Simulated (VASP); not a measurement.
# Ti13Sn11O48 (P1) in VASP: single point with HSE06

Aim: the single point of Ti13Sn11O48 with HSE06.

Program: VASP 6.6.1. These are calculated values, not measurements. Logs are shortened: lines on timing, memory, paths and dates and some standing lists are left out, and cuts for length are marked.

## (1) The cell of the first run

The typed cell holds 72 atoms: a = 9.362 Å, b = 9.368 Å, c = 9.220 Å, α = 90.00°, β = 90.00°, γ = 90.00°.

## (2) Single point, HSE06

The input, POSCAR:

```
Ti13Sn11O48
1.0
    9.3619010000      0.0000000000      0.0000000000
    0.0000000000      9.3681140000      0.0000000000
    0.0000000000      0.0000000000      9.2203070000
Sn Ti O
11 13 48
Direct
    0.9995250000      0.0029690000      0.0024120000
    0.0003990000      0.4961390000      0.0011110000
    0.4974530000      0.0026240000      0.0018690000
    0.4976560000      0.9989050000      0.3326820000
    0.4948580000      0.0010050000      0.6660900000
    0.5006390000      0.4975900000      0.3330750000
    0.2472440000      0.7482040000      0.1713210000
    0.2474290000      0.7473830000      0.8287490000
    0.7520820000      0.2527390000      0.4977390000
    0.7524300000      0.2489770000      0.8340270000
    0.7518650000      0.7470900000      0.8319750000
    0.0190920000      0.0152920000      0.3415660000
    0.0019680000      0.9931910000      0.6569340000
    0.9993810000      0.4969100000      0.3375800000
    0.9976520000      0.5001880000      0.6550340000
    0.5119800000      0.5012700000      0.0009580000
    0.5049930000      0.5082370000      0.6732330000
    0.2554150000      0.2612540000      0.1499370000
    0.2557600000      0.2567190000      0.4993470000
    0.2409410000      0.2517310000      0.8186050000
    0.2513880000      0.7361640000      0.5004810000
    0.7554690000      0.2444980000      0.1695660000
    0.7572270000      0.7499250000      0.1767170000
    0.7535930000      0.7569910000      0.4916270000
    0.1523090000      0.1626910000      0.9992630000
    0.1522640000      0.1538160000      0.3409100000
    0.1536580000      0.1532340000      0.6651780000
    0.1470740000      0.6535190000      0.9999640000
    0.1495110000      0.6470290000      0.3440990000
    0.1477630000      0.6479000000      0.6566820000
    0.6581870000      0.1519270000      0.0097990000
    0.6509420000      0.1577220000      0.3251660000
    0.6512470000      0.1529380000      0.6653990000
    0.6543110000      0.6454220000      0.0069250000
    0.6558320000      0.6549220000      0.3352160000
    0.6473800000      0.6501050000      0.6589590000
    0.3453120000      0.3485800000      0.0008960000
    0.3421380000      0.3441740000      0.3342480000
    0.3420330000      0.3463900000      0.6638240000
    0.3407840000      0.8505710000      0.9994640000
    0.3460680000      0.8407580000      0.3457710000
    0.3429030000      0.8445770000      0.6554420000
    0.8499710000      0.3420080000      0.0083890000
    0.8471740000      0.3542620000      0.3248230000
    0.8534940000      0.3521610000      0.6661590000
    0.8463930000      0.8435820000      0.0094230000
    0.8439230000      0.8434390000      0.3349580000
    0.8496550000      0.8458200000      0.6555720000
    0.1024550000      0.4029250000      0.1780300000
    0.0925710000      0.4005980000      0.4980970000
    0.1004920000      0.4014960000      0.8241070000
    0.0955780000      0.9064230000      0.1786570000
    0.0953730000      0.9043540000      0.5001760000
    0.0918620000      0.9026270000      0.8237760000
    0.5985190000      0.3996040000      0.1568650000
    0.5943040000      0.4038040000      0.5088630000
    0.5947150000      0.4065140000      0.8331850000
    0.5983490000      0.8940270000      0.1673700000
    0.6045720000      0.9009270000      0.4998830000
    0.5960880000      0.9000800000      0.8334610000
    0.3920910000      0.1015550000      0.1686180000
    0.3974050000      0.1050640000      0.4982680000
    0.3964380000      0.1050220000      0.8337690000
    0.4028640000      0.5944070000      0.1592170000
    0.3974480000      0.5948390000      0.5087020000
    0.4071360000      0.5937230000      0.8327200000
    0.9020940000      0.1013870000      0.1800520000
    0.9070120000      0.0953670000      0.5003350000
    0.9029230000      0.0920150000      0.8242920000
    0.9032900000      0.6005870000      0.1768990000
    0.9021670000      0.5937670000      0.4993820000
    0.9046850000      0.5924120000      0.8242050000
```

The input, INCAR.step1:

```
ALGO = Normal ; EDIFF = 1E-5
ENCUT = 520 ; GGA = PE
ISIF = 2 ; ISMEAR = -1
LASPH = True ; LCHARG = False
LREAL = Auto ; LUSENCCL = False
LWAVE = True ; NBANDS = 341
NELM = 80 ; PREC = Accurate
SIGMA = 0.05
```

The input, INCAR.step2:

```
ALGO = Normal ; EDIFF = 1E-6
ENCUT = 520 ; GGA = PE
HFSCREEN = 0.2079 ; ISIF = 2
ISMEAR = -1 ; ISTART = 1
LASPH = True ; LCHARG = False
LHFCALC = True ; LREAL = Auto
LUSENCCL = False ; LWAVE = False
NBANDS = 341 ; NELM = 80
PREC = Accurate ; PRECFOCK = Fast
SIGMA = 0.05
```

The input, KPOINTS:

```
k-points
0
Gamma
  1 1 1
```

Potentials or basis: VASP PAW PBE potentials, release 64 (Sn_d, Ti_sv, O).

Launch:

```console
cat potpaw_PBE.64/Sn_d/POTCAR potpaw_PBE.64/Ti_sv/POTCAR potpaw_PBE.64/O/POTCAR > POTCAR
cp INCAR.step1 INCAR
mpirun -np 1 vasp_gam > vasp.out
cp INCAR.step2 INCAR
mpirun -np 1 vasp_gam > vasp.out
```

OUTCAR:

```text
EDIFF = 1E-6
   ENCUT = 520
   GGA = PE
   HFSCREEN = 0.2079
   ISIF = 2
   ISMEAR = -1
   ISTART = 1
   LASPH = True
   LHFCALC = True
   LREAL = Auto
   NELM = 80
   PREC = Accurate
   PRECFOCK = Fast

 ion  position               nearest neighbor table
   1  1.000  0.003  0.002-  69 2.05  52 2.07  25 2.07  46 2.07  54 2.08  67 2.09  12 3.13  13 3.19
                            10 3.62   7 3.67  11 3.69   8 3.70
   2  0.000  0.496  0.001-  28 2.01  43 2.02  72 2.07  51 2.08  49 2.08  70 2.10  14 3.10  15 3.19
                            10 3.62  11 3.66   7 3.66   8 3.66
   3  0.497  0.003  0.002-  40 2.04  60 2.05  61 2.05  63 2.05  31 2.06  58 2.06   4 3.05   5 3.10
                            10 3.66   7 3.69   8 3.71  11 3.72
   4  0.498  0.999  0.333-  58 2.04  61 2.05  62 2.05  59 2.05  41 2.06  32 2.07   3 3.05   5 3.07
                             7 3.64   9 3.69
   5  0.495  0.001  0.666-  33 2.04  60 2.04  62 2.04  42 2.04  63 2.05  59 2.07   4 3.07   3 3.10
                             8 3.64  10 3.69   9 3.71  11 3.71
   6  0.501  0.498  0.333-  56 2.04  64 2.06  38 2.07  35 2.07  55 2.08  65 2.09  16 3.06  17 3.14
                             9 3.62   7 3.66
   7  0.247  0.748  0.171-  28 2.04  41 2.05  40 2.05  64 2.05  52 2.05  29 2.07  21 3.04   8 3.16
                             4 3.64   6 3.66   2 3.66   1 3.67   3 3.69
   8  0.247  0.747  0.829-  28 2.04  40 2.04  42 2.04  54 2.06  30 2.06  66 2.08  21 3.03   7 3.16
                             5 3.64   2 3.66   1 3.70   3 3.71
   9  0.752  0.253  0.498-  33 2.04  45 2.04  56 2.05  32 2.05  44 2.06  68 2.07  22 3.03  10 3.10
                             6 3.62   4 3.69   5 3.71
  10  0.752  0.249  0.834-  33 2.03  69 2.04  43 2.04  45 2.06  31 2.06  57 2.09  22 3.09   9 3.10
                             1 3.62   2 3.62   3 3.66   5 3.69
  11  0.752  0.747  0.832-  72 2.04  60 2.04  46 2.07  36 2.08  48 2.08  34 2.08  24 3.14  23 3.18
                             2 3.66   1 3.69   5 3.71   3 3.72
  12  0.019  0.015  0.342-  26 1.80  53 1.93  68 1.95  52 1.95  67 2.02  47 2.30  13 2.92   1 3.13
[... 64 lines left out ...]
  71  0.902  0.594  0.499-  15 1.90  14 1.97  24 2.07
  72  0.905  0.592  0.824-  15 1.98  11 2.04   2 2.07

  LATTYP: Found a simple orthorhombic cell.
 ALAT       =     9.2203070000
 B/A-ratio  =     1.0153567555
 C/A-ratio  =     1.0160305942

  Lattice vectors:

 A1 = (   0.0000000000,   0.0000000000,   9.2203070000)
 A2 = (   9.3619010000,   0.0000000000,   0.0000000000)
 A3 = (   0.0000000000,   9.3681140000,   0.0000000000)

Analysis of symmetry for initial positions (statically):
=====================================================================
 Subroutine PRICEL returns:
 Original cell was already a primitive cell.

 Routine SETGRP: Setting up the symmetry group for a
 simple orthorhombic supercell.

 Subroutine GETGRP returns: Found  1 space group operations
 (whereof  1 operations were pure point group operations)
 out of a pool of  8 trial point group operations.

The static configuration has the point symmetry C_1 .

Analysis of symmetry for dynamics (positions and initial velocities):
=====================================================================
 Subroutine PRICEL returns:
 Original cell was already a primitive cell.

 Routine SETGRP: Setting up the symmetry group for a
 simple orthorhombic supercell.

 Subroutine GETGRP returns: Found  1 space group operations
 (whereof  1 operations were pure point group operations)
 out of a pool of  8 trial point group operations.

The dynamic configuration has the point symmetry C_1 .

 Subroutine INISYM returns: Found  1 space group operations
 (whereof  1 operations are pure point group operations),
 and found     1 'primitive' translations

[... 192 lines left out ...]
   k-points           NKPTS =      1   k-points in BZ     NKDIM =      1   number of bands    NBANDS=    341
   number of dos      NEDOS =    301   number of ions     NIONS =     72
   total plane-waves  NPLWV = 343000
   dimension x,y,z NGX =    70 NGY =   70 NGZ =   70
   dimension x,y,z NGXF=   140 NGYF=  140 NGZF=  140
   ions per type =              11  13  48
   NGX,Y,Z   is equivalent  to a cutoff of  12.43, 12.42, 12.62 a.u.
   NGXF,Y,Z  is equivalent  to a cutoff of  24.86, 24.84, 25.24 a.u.
 SYSTEM =  unknown system
   PREC   = accura    normal or accurate (medium, high low for compatibility)
   ISTART =      1    job   : 0-new  1-cont  2-samecut
   ICHARG =      0    charge: 1-file 2-atom 10-const
   ISPIN  =      1    spin polarized calculation?
   LNONCOLLINEAR =      F non collinear calculations
   LSORBIT =      F    spin-orbit coupling
   LASPH  =      T    aspherical Exc in radial PAW
   ENCUT  =  520.0 eV  38.22 Ry    6.18 a.u.  17.41 17.42 17.14*2*pi/ulx,y,z
   NELM   =     80;   NELMIN=  2; NELMDL=  0     # of ELM steps
   EDIFF  = 0.1E-05   stopping-criterion for ELM
   LREAL  =      T    real-space projection
   EDIFFG = 0.1E-04   stopping-criterion for IOM
   NSW    =      0    number of steps for IOM
   IBRION =     -1    ionic relax: 0-MD 1-quasi-New 2-CG
   NFREE  =      0    steps in history (QN), initial steepest desc. (CG)
   ISIF   =      2    stress and relaxation
   ISYM   =      3    0-nonsym 1-usesym 2-fastsym
   POTIM  = 0.5000    time-step for ionic-motion
   TEBEG  =    0.0;   TEEND  =   0.0 temperature during run
   PSTRESS=    0.0 pullay stress
   NELECT =     598.0000    total number of electrons
   NUPDOWN=      -1.0000    fix difference up-down
   EMIN   =  10.00;   EMAX   =-10.00  energy-range for DOS
   EFERMI =   0.00;   METHOD = LEGACY
   ISMEAR =    -1;   SIGMA  =   0.05  broadening in eV -4-tet -1-fermi 0-gaus
   EFERMI_NEDOS =   21; number of points for ismear=-14 and -15
   IALGO  =     38    algorithm
   IMIX   =      1    mixing-type and parameters
     AMIX     =   0.40;   BMIX     =  1.00
     AMIX_MAG =   1.60;   BMIX_MAG =  1.00
  volume/ion in A,a.u.               =      11.23        75.79
  Fermi-wavevector in a.u.,A,eV,Ry     =   1.480431  2.797608 29.819542  2.191675
  Thomas-Fermi vector in A             =   2.594466
   LORBIT       =      0    0 simple, 1 ext, 2 COOP (PROOUT), +10 PAW based schemes
   GGA     = PE    functional components
   LHFCALC =     T    Hartree Fock is set to
   PRECFOCK=fast      Normal, Fast or Accurate (Low or Medium for compatibility)
   ENCUT4O =  -1.0   cutoff for four orbital integrals eV
   NKREDX  =     1    reduce k-point grid by
   NKREDY  =     1    reduce k-point grid by
   NKREDZ  =     1    reduce k-point grid by
   AEXX    =    0.2500 exact exchange contribution
   HFSCREEN=    0.2079 screening length (either q_TF or 0.3 A-1)
   HFSCREENC=   0.2079 screening length for correlation (either q_TF or 0.3 A-1)
   ENCUTFOCK=  -1.0 apply spherical cutoff to Coloumb kernel
   IVDW    =     0    specifies the selected vdW correction
   LEPSILON=     F    determine dielectric tensor
   LRPA    =     F    only Hartree local field effects (RPA)
 non-spin polarized calculation
  energy-cutoff  :      520.00
  volume of cell :      808.65
 maximum number of plane-waves:     10904
 NGX is ok and might be reduce to    70

 number of electron     597.9999969 magnetization

 Free energy of the ion-electron system (eV)
  ---------------------------------------------------
  ext. energy  EPLUGINS =         0.00000000
  ---------------------------------------------------
  free energy    TOTEN  =      -689.43058342 eV

  energy without entropy =     -689.43058342  energy(sigma->0) =     -689.43058342

 E-fermi :   5.6890     XC(G=0):  -9.2456

 val. band max:        4.2781096521   @ k =   0.0000   0.0000   0.0000
 cond. band min:       7.9648962707   @ k =   0.0000   0.0000   0.0000
 fundamental gap:      3.6867866187
 Fermi energy:         5.6890298023

 k-point     1 :       0.0000    0.0000    0.0000
  band No.  band energies     occupation
      1     -56.9156      2.00000
      2     -56.8903      2.00000
      3     -56.8807      2.00000
      4     -56.8694      2.00000
      5     -56.8675      2.00000
      6     -56.8666      2.00000
[... 303 lines left out ...]
    310       8.6427      0.00000
    311       8.6901      0.00000
 [bands above 311 left out]

------------------------ aborting loop because EDIFF is reached ----------------------------------------

  FORCE on cell =-STRESS in cart. coord.  units (eV):
  Direction    XX          YY          ZZ          XY          YZ          ZX
  --------------------------------------------------------------------------------------
  -------------------------------------------------------------------------------------
  Total       -8.4447115     -8.5058817     -6.6398436      4.7918916     -0.2822594     -0.2880496
  in kB      -16.7314588    -16.8526550    -13.1554843      9.4941474     -0.5592389     -0.5707110
  external PRESSURE =     -15.5798660 kB  Pullay stress =       0.0000000 kB

 VOLUME and BASIS-vectors are now :
 -----------------------------------------------------------------------------
  energy-cutoff  :      520.00
  volume of cell :      808.65
      direct lattice vectors                 reciprocal lattice vectors
     9.361901000  0.000000000  0.000000000     0.106815913  0.000000000  0.000000000
     0.000000000  9.368114000  0.000000000     0.000000000  0.106745072  0.000000000
     0.000000000  0.000000000  9.220307000     0.000000000  0.000000000  0.108456259

 POSITION                                       TOTAL-FORCE (eV/Angst)
 -----------------------------------------------------------------------------------
      9.35745      0.02781      0.02224        -0.019512     -0.016282     -0.014734
      0.00374      4.64789      0.01024         0.027821      0.019675     -0.014332
      4.65711      0.02458      0.01723        -0.029687     -0.018559      0.011479
      4.65901      9.35786      3.06743         0.003263     -0.003809      0.016087
      4.63281      0.00941      6.14155         0.028685      0.037824     -0.033203
      4.68693      4.66148      3.07105         0.025420      0.012610      0.028114
[... 64 lines left out ...]
      8.44600      5.56248      4.60446         0.076489     -0.126027     -0.005135
      8.46957      5.54978      7.59942        -0.039063      0.040370      0.154758
 -----------------------------------------------------------------------------------
    total drift:                               -0.084035      0.027512      0.028776

  FREE ENERGIE OF THE ION-ELECTRON SYSTEM (eV)
  ---------------------------------------------------
  free  energy   TOTEN  =      -689.4305834238 eV

  energy  without entropy=     -689.4305834238  energy(sigma->0) =     -689.43058342
```

Wall time 22 min (1 × NVIDIA H100 80GB with 1 thread of AMD EPYC 7R13 (Zen 3), shared host); peak memory 1.6 GiB.

Results:

- Free energy: -689.4306 eV
- Pressure: -1.6 GPa
- Largest force: 0.246 eV/Å
- Band gap on the k mesh: 3.69 eV

Forces in eV/Å, atoms in the order of the input:
```
Sn  -0.020 -0.016 -0.015
Sn   0.028  0.020 -0.014
Sn  -0.030 -0.019  0.011
Sn   0.003 -0.004  0.016
Sn   0.029  0.038 -0.033
Sn   0.025  0.013  0.028
Sn  -0.005  0.005 -0.037
Sn  -0.026  0.012  0.021
Sn  -0.004 -0.001  0.060
Sn   0.018 -0.001 -0.031
Sn  -0.018  0.004  0.005
Ti   0.104  0.131 -0.031
Ti  -0.014 -0.038  0.078
Ti   0.003  0.015 -0.057
Ti  -0.028 -0.023  0.110
Ti   0.063  0.057  0.084
Ti   0.086  0.094 -0.024
Ti   0.008 -0.009 -0.027
Ti   0.028 -0.016 -0.042
Ti  -0.029  0.006 -0.014
Ti   0.009  0.003  0.034
Ti   0.001 -0.019 -0.022
Ti  -0.012 -0.009 -0.017
Ti  -0.021  0.052 -0.023
O   -0.057 -0.067  0.039
O   -0.103 -0.125 -0.017
O    0.063  0.050  0.056
O    0.034  0.006 -0.005
O    0.127  0.066 -0.165
O    0.117  0.100  0.122
O    0.014  0.003 -0.170
O    0.070  0.062  0.134
O    0.047  0.038  0.038
O   -0.036 -0.018 -0.174
O   -0.008  0.004 -0.010
O   -0.024 -0.039  0.154
O   -0.061 -0.039  0.080
O    0.076  0.048  0.028
O   -0.053 -0.089 -0.012
O   -0.011 -0.035 -0.015
O   -0.045 -0.059 -0.200
O   -0.032 -0.071  0.214
O    0.022  0.007 -0.181
O   -0.084 -0.113  0.201
O   -0.104 -0.081 -0.019
O    0.042  0.019 -0.141
O   -0.148 -0.130  0.016
O   -0.038 -0.014  0.101
O   -0.076  0.091 -0.177
O   -0.063  0.078 -0.017
O   -0.024  0.018  0.121
O    0.001  0.022 -0.183
O   -0.073  0.109  0.028
O    0.023 -0.007  0.147
O   -0.077  0.066  0.138
O   -0.020 -0.007 -0.188
O    0.030  0.013  0.003
O   -0.132  0.142  0.046
O   -0.112  0.101 -0.012
O   -0.036  0.048 -0.009
O    0.131 -0.118 -0.031
O    0.126 -0.092  0.013
O    0.125 -0.130 -0.058
O    0.016 -0.017  0.171
O    0.016 -0.011 -0.171
O    0.005  0.013 -0.016
O    0.013 -0.011 -0.199
O    0.012 -0.012  0.003
O   -0.013  0.039  0.200
O    0.084 -0.064 -0.096
O    0.076 -0.126 -0.005
O   -0.039  0.040  0.155
```

Stress tensor (GPa, compression positive):
```
-1.67  0.95 -0.06
 0.95 -1.69 -0.06
-0.06 -0.06 -1.32
```

Levels at points of the mesh, in eV from the valence-band top:
| k point | band 297 | band 298 | band 299 | band 300 | band 301 | band 302 |
| --- | --- | --- | --- | --- | --- | --- |
| (0.00, 0.00, 0.00) | -0.62 | -0.59 | 0.00 | 3.69 | 3.95 | 3.98 |

Caveat: the k points lie up to 0.68 Å⁻¹ apart; the PAW data sets were made with another functional, which shifts forces and pressure a little; spin-orbit coupling is left out, which moves the levels of the heavy elements. A k mesh can miss the band edges.
